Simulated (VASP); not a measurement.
# Si30Ge (a cell with a defect) in VASP: notebook, part 2 of 2

VASP 6.6.1.

### Step 3. Single point, PBE

Input file INCAR:

```
ALGO = Normal
EDIFF = 1E-6
ENCUT = 410
GGA = PE
GGA_COMPAT = False
ISIF = 2
ISMEAR = -1
LASPH = True
LCHARG = False
LREAL = Auto
LWAVE = False
NBANDS = 88
NELM = 120
PREC = Accurate
SIGMA = 0.01
```

Input file KPOINTS:

```
k-points
0
Gamma
  1 1 1
```

Input file POSCAR:

```
Si30Ge
1.0
   -5.4697269700      5.4697269700      5.4697269700
    5.4697269700     -5.4697269700      5.4697269700
    5.4697269700      5.4697269700     -5.4697269700
Si Ge
30 1
Direct
    0.0052931366      0.0074431948      0.2496202309
    0.0052747070      0.2494143650      0.0076461322
   -0.0013668423      0.5000828815      0.7385037866
   -0.0013515006      0.7382821236      0.5002960325
    0.2561383017     -0.0021307096     -0.0018958714
    0.2559315432      0.2582386661      0.7507177881
    0.2559074005      0.7504464202      0.2584770897
    0.4975655593     -0.0077968430      0.7419908929
    0.4941826690      0.2386497567      0.5001936517
    0.4941336712      0.4999595063      0.2389878676
    0.4976146273      0.7418325724     -0.0074771203
    0.7585821107      0.0019273086      0.5001917210
    0.7603226277      0.2618362454      0.2620456780
    0.7585073849      0.4999533097      0.0021682197
    0.7545329740      0.7606562636      0.7608922979
    0.0109845658     -0.0000928832      0.5002548161
    0.0174876847      0.2701722688      0.2703674777
    0.0109405457      0.5000401278      0.0001312726
   -0.0021893563      0.7517633797      0.7519751205
    0.2485445753     -0.0013082092      0.2476947477
    0.2485437959      0.2474663600     -0.0010348672
    0.2471603338      0.5000448355      0.7294054536
    0.2470987409      0.7289881968      0.5002309683
    0.5107971113     -0.0000229601      0.0001875579
    0.5010431438      0.2512031866      0.7526758394
    0.5010590741      0.7524558457      0.2515042551
    0.7495217408      0.0009748107      0.7486777526
    0.7464008726      0.2480024592      0.5003134289
    0.7463658353      0.5001048079      0.2482797995
    0.7495277101      0.7484649921      0.0012192227
    0.4626144335      0.4992679801      0.4996270056
```

Potentials or basis: VASP PAW PBE potentials, release 64 (Si, Ge_d).

On the command line:

```console
$ cat potpaw_PBE.64/Si/POTCAR potpaw_PBE.64/Ge_d/POTCAR > POTCAR
$ mpirun -np 1 vasp_gam > vasp.out
```

OUTCAR:

```text
EDIFF = 1E-6
   ENCUT = 410
   GGA = PE
   ISIF = 2
   ISMEAR = -1
   LASPH = True
   LREAL = Auto
   NELM = 120
   PREC = Accurate

 ion  position               nearest neighbor table
   1  0.005  0.007  0.250-  20 2.34  16 2.38  17 2.39  30 2.41
   2  0.005  0.249  0.008-  21 2.34  18 2.38  17 2.39  27 2.41
   3  0.999  0.500  0.739-  19 2.35  28 2.35  22 2.38  18 2.44
   4  0.999  0.738  0.500-  19 2.35  29 2.35  23 2.38  16 2.44
   5  0.256  0.998  0.998-  19 2.37  21 2.39  20 2.39  24 2.40
   6  0.256  0.258  0.751-  25 2.34  16 2.38  22 2.39  21 2.41
[... 8 lines left out ...]
  15  0.755  0.761  0.761-  30 2.33  27 2.33  19 2.36  31 2.59
  16  0.011  1.000  0.500-   1 2.38   6 2.38  12 2.40   4 2.44
  17  0.017  0.270  0.270-  13 2.38   2 2.39   1 2.39
  18  0.011  0.500  0.000-   2 2.38   7 2.38  14 2.40   3 2.44
  19  0.998  0.752  0.752-   3 2.35   4 2.35  15 2.36   5 2.37
  20  0.249  0.999  0.248-   9 2.33   1 2.34   5 2.39   7 2.41
  21  0.249  0.247  0.999-  10 2.33   2 2.34   5 2.39   6 2.41
  22  0.247  0.500  0.729-   3 2.38  11 2.39   6 2.39
  23  0.247  0.729  0.500-   4 2.38   8 2.39   7 2.39
  24  0.511  1.000  0.000-  11 2.38   8 2.38   5 2.40  13 2.44
[... 234 lines left out ...]
      1     -18.6651      2.00000
      2     -18.6577      2.00000
      3     -18.6577      2.00000
      4     -18.6153      2.00000
      5     -18.6152      2.00000
      6      -6.3763      2.00000
[... 71 lines left out ...]
     78       7.7778      0.00000
     79       7.7923      0.00000
 [bands above 79 left out]

------------------------ aborting loop because EDIFF is reached ----------------------------------------

  FORCE on cell =-STRESS in cart. coord.  units (eV):
  Direction    XX          YY          ZZ          XY          YZ          ZX
  --------------------------------------------------------------------------------------
  -------------------------------------------------------------------------------------
  Total       -5.7087439     -5.8038059     -5.8260998     -1.6668579      1.5337068     -1.6506299
  in kB      -13.9731464    -14.2058271    -14.2603955     -4.0799254      3.7540149     -4.0402045
  external PRESSURE =     -14.1464563 kB  Pullay stress =       0.0000000 kB

 VOLUME and BASIS-vectors are now :
 -----------------------------------------------------------------------------
  energy-cutoff  :      410.00
  volume of cell :      654.57
      direct lattice vectors                 reciprocal lattice vectors
    -5.469726970  5.469726970  5.469726970     0.000000000  0.091412241  0.091412241
     5.469726970 -5.469726970  5.469726970     0.091412241  0.000000000  0.091412241
     5.469726970  5.469726970 -5.469726970     0.091412241  0.091412241  0.000000000

 POSITION                                       TOTAL-FORCE (eV/Angst)
 -----------------------------------------------------------------------------------
      1.37711      1.35359     -1.29569        -0.004339      0.001289     -0.000829
      1.37720     -1.29356      1.35126        -0.005856     -0.001554      0.000275
      1.31248      6.76635      4.15815        -0.004589     -0.004086      0.001830
      1.31235      4.16062      6.76405        -0.005127      0.002229     -0.005174
      9.51642      1.40229      1.39972        -0.006119      0.002678      0.003418
      4.11884      4.09360     -1.29385        -0.003888     -0.000237     -0.001129
[... 23 lines left out ...]
      0.00086      0.01248      8.18694         0.000898     -0.003860      0.005748
      2.93331      2.53234      2.52841         0.007290      0.000983      0.003523
 -----------------------------------------------------------------------------------
    total drift:                               -0.009834      0.006066      0.009404

  FREE ENERGIE OF THE ION-ELECTRON SYSTEM (eV)
  ---------------------------------------------------
  free  energy   TOTEN  =      -160.8163043991 eV

  energy  without entropy=     -160.8163043041  energy(sigma->0) =     -160.81630435
```

OSZICAR:

```text
N       E                     dE             d eps       ncg     rms          rms(c)
DAV:   1     0.810739422570E+03    0.81074E+03   -0.49781E+04   176   0.132E+03
DAV:   2    -0.412238529751E+02   -0.85196E+03   -0.81079E+03   224   0.246E+02
DAV:   3    -0.156866716219E+03   -0.11564E+03   -0.10854E+03   216   0.102E+02
DAV:   4    -0.163387807230E+03   -0.65211E+01   -0.64316E+01   208   0.253E+01
DAV:   5    -0.163610400181E+03   -0.22259E+00   -0.22172E+00   232   0.521E+00    0.180E+01
DAV:   6    -0.161496726213E+03    0.21137E+01   -0.25873E+00   224   0.376E+00    0.108E+01
DAV:   7    -0.160793934824E+03    0.70279E+00   -0.19653E+00   208   0.317E+00    0.242E+00
DAV:   8    -0.160809477354E+03   -0.15543E-01   -0.15722E-01   216   0.116E+00    0.651E-01
DAV:   9    -0.160812619045E+03   -0.31417E-02   -0.18787E-02   216   0.395E-01    0.309E-01
DAV:  10    -0.160815508384E+03   -0.28893E-02   -0.57029E-03   208   0.204E-01    0.151E-01
DAV:  11    -0.160816167385E+03   -0.65900E-03   -0.69929E-04   208   0.763E-02    0.514E-02
DAV:  12    -0.160816285210E+03   -0.11783E-03   -0.14076E-04   216   0.344E-02    0.215E-02
DAV:  13    -0.160816302193E+03   -0.16983E-04   -0.23270E-05   208   0.138E-02    0.623E-03
DAV:  14    -0.160816304179E+03   -0.19856E-05   -0.22406E-06   160   0.476E-03    0.163E-03
DAV:  15    -0.160816304399E+03   -0.22019E-06   -0.32575E-07   136   0.200E-03
   1 F= -.16081630E+03 E0= -.16081630E+03  d E =-.949689E-07
```

stdout:

```text
POSCAR found type information on POSCAR SiGe
 POSCAR found :  2 types and      31 ions
 scaLAPACK will be used
 LDA part: xc-table for (Slater+PW92), standard interpolation
 POSCAR, INCAR and KPOINTS ok, starting setup
 FFT: planning ... GRIDC
 FFT: planning ... GRID_SOFT
 FFT: planning ... GRID
 WAVECAR not read
 entering main loop
```

Run time: 84 s. Hardware: 1 thread of Intel Xeon (Emerald Rapids), shared host; peak memory 0.5 GiB.

Results:

```
Free energy   : -160.8163 eV
Pressure      : -1.4 GPa
Largest force : 0.012 eV/Å
```

Forces on the atoms (eV/Å):
```
Si  -0.004  0.001 -0.001
Si  -0.006 -0.002  0.000
Si  -0.005 -0.004  0.002
Si  -0.005  0.002 -0.005
Si  -0.006  0.003  0.003
Si  -0.004  0.000 -0.001
Si  -0.003 -0.002  0.000
Si   0.002  0.002  0.005
Si  -0.003  0.002 -0.004
Si  -0.002 -0.002  0.001
Si   0.001  0.006  0.001
Si   0.004 -0.005 -0.003
Si  -0.005  0.000 -0.001
Si   0.002 -0.002 -0.003
Si  -0.002  0.003  0.003
Si  -0.001 -0.001  0.005
Si   0.004 -0.007 -0.007
Si  -0.001  0.004 -0.001
Si   0.003  0.002  0.002
Si   0.003  0.001 -0.004
Si   0.004 -0.004  0.001
Si   0.006  0.007 -0.006
Si   0.006 -0.005  0.009
Si   0.008 -0.001 -0.002
Si   0.002 -0.003 -0.001
Si   0.001 -0.001 -0.003
Si   0.000  0.006 -0.004
Si  -0.003 -0.002  0.007
Si  -0.003  0.005 -0.002
Si   0.001 -0.004  0.006
Ge   0.007  0.001  0.004
```

Caveat: the k points lie up to 0.81 Å⁻¹ apart, too coarse for converged energies, forces and pressures.

### Step 4. Single point, PBE

Input file INCAR:

```
SYSTEM = Si30Ge
PREC     = Accurate       ! precision mode
ENCUT    = 410            ! plane-wave cutoff, eV
EDIFF    = 1E-6           ! SCF threshold, eV
ISMEAR   = -1             ! smearing method
SIGMA    = 0.01           ! smearing width, eV
LREAL    = Auto         
LASPH    = .TRUE.         ! aspherical terms in the spheres
NELM     = 120            ! most SCF steps
ALGO     = Normal         ! electronic algorithm
ISIF     = 2              ! what is computed and relaxed
LWAVE    = .FALSE.        ! write WAVECAR
LCHARG   = .FALSE.        ! write CHGCAR
GGA      = PE             ! functional
NBANDS   = 88             ! bands
GGA_COMPAT= .FALSE.
```

Input file KPOINTS:

```
Automatic mesh
0
G
  1 1 1
  0 0 0
```

Input file POSCAR:

```
Si30Ge
1.0
   -5.4697269700      5.4697269700      5.4697269700
    5.4697269700     -5.4697269700      5.4697269700
    5.4697269700      5.4697269700     -5.4697269700
Si Ge
30 1
Direct
    0.0002551316     -0.0000774262      0.2517564419
    0.0001031130      0.2507665387      0.0009992272
    0.0033800590      0.4996410269      0.7494640999
    0.0034811610      0.7480032408      0.5008462973
    0.2425297473     -0.0011638607     -0.0005101717
    0.2483159594      0.2485420218      0.7480845977
    0.2485816947      0.7477643806      0.2497546966
    0.4997594971     -0.0013600313      0.7514033191
    0.4971594588      0.2591111966      0.5008577238
    0.4966098884      0.4996141517      0.2602156392
    0.4995030858      0.7505732046     -0.0009163163
    0.7430848052      0.0002051291      0.4999264159
    0.7549973742      0.2512223202      0.2524305157
    0.7430614951      0.4992748294      0.0019698424
    0.7375802343      0.7398328147      0.7410739187
   -0.0054216600     -0.0038660979      0.5000431493
    0.0024456431      0.2452791533      0.2464261941
   -0.0054713883      0.4993449426     -0.0021343844
   -0.0094599786      0.7408850610      0.7421420708
    0.2499269173      0.0040628171      0.2553901699
    0.2496048720      0.2546010994      0.0044919975
    0.2563241287      0.4996223788      0.7543162616
    0.2566673817      0.7534697843      0.5007557992
    0.4980936005      0.0030340637      0.0037192898
    0.4947117132      0.2488168984      0.7457649207
    0.4943677289      0.7444365180      0.2491787995
    0.7452621534     -0.0052072983      0.7504637841
    0.7493183887      0.2584031173      0.5009346015
    0.7490561270      0.4996756721      0.2598083977
    0.7452506354      0.7496312014     -0.0039256987
    0.3284555170      0.4991753729      0.4994580196
```

On the command line:

```console
$ cat potpaw_PBE.64/Si/POTCAR potpaw_PBE.64/Ge_d/POTCAR > POTCAR
$ mpirun -np 1 vasp_gam > vasp.out
```

It took 60 s on 1 thread of Intel Xeon 8481C, shared host; peak memory 0.53 GiB.

Results (log left out):

- Free energy: -160.7489 eV
- Pressure: -1.3 GPa
- Largest force: 0.214 eV/Å

Forces on the atoms (eV/Å):
```
Si   0.012  0.011  0.005
Si   0.011  0.003  0.009
Si   0.013  0.011 -0.013
Si   0.008 -0.016  0.012
Si   0.015 -0.007 -0.010
Si   0.001  0.007 -0.001
Si  -0.006 -0.004  0.002
Si   0.001  0.006  0.000
Si  -0.016  0.011 -0.002
Si  -0.016 -0.004  0.016
Si   0.000  0.006 -0.004
Si   0.007 -0.008 -0.013
Si  -0.012 -0.012 -0.005
Si   0.003 -0.020 -0.005
Si   0.004  0.007  0.013
Si   0.005 -0.004 -0.009
Si  -0.070 -0.017 -0.008
Si   0.000 -0.010  0.000
Si  -0.050  0.008  0.012
Si   0.016  0.032  0.002
Si   0.015  0.007  0.029
Si  -0.001  0.059  0.000
Si   0.004 -0.012  0.064
Si   0.004 -0.004 -0.006
Si  -0.030 -0.017  0.007
Si  -0.027  0.012 -0.020
Si  -0.001  0.034 -0.023
Si  -0.011  0.003  0.045
Si  -0.005  0.049  0.000
Si  -0.003 -0.020  0.034
Ge   0.128 -0.112 -0.130
```

Stress tensor (GPa, compression positive):
```
-1.30  0.17  0.18
 0.17 -1.29 -0.15
 0.18 -0.15 -1.30
```

Levels at points of the mesh, in eV from the Fermi level:
```
           k point  band 64  band 65  band 66  band 67  band 68  band 69  band 70  band 71
(0.00, 0.00, 0.00)    -1.17    -1.17    -1.11    -0.12     0.13     0.13     0.17     0.18
```

Caveat: the k points lie up to 0.81 Å⁻¹ apart, too coarse for converged energies, forces and pressures.

### Step 5. Summary

| cell | pressure (GPa) | largest force (eV/Å) |
| --- | --- | --- |
| as given, atomic positions A | -1.4 | 0.03 |
| as given, atomic positions B | -1.4 | 0.01 |
| as given, atomic positions C | -1.3 | 0.21 |

Alike in all rows: task single point; level PBE; potentials or basis VASP PAW PBE potentials, release 64 (Si, Ge_d); no spin polarisation; k mesh 1 × 1 × 1; cutoff (eV) 410; smearing fermi-dirac 0.01 eV.

Caveats: all runs use coarse meshes.

Total energies depend on the potentials used, so only differences within one code and one set of settings carry meaning.
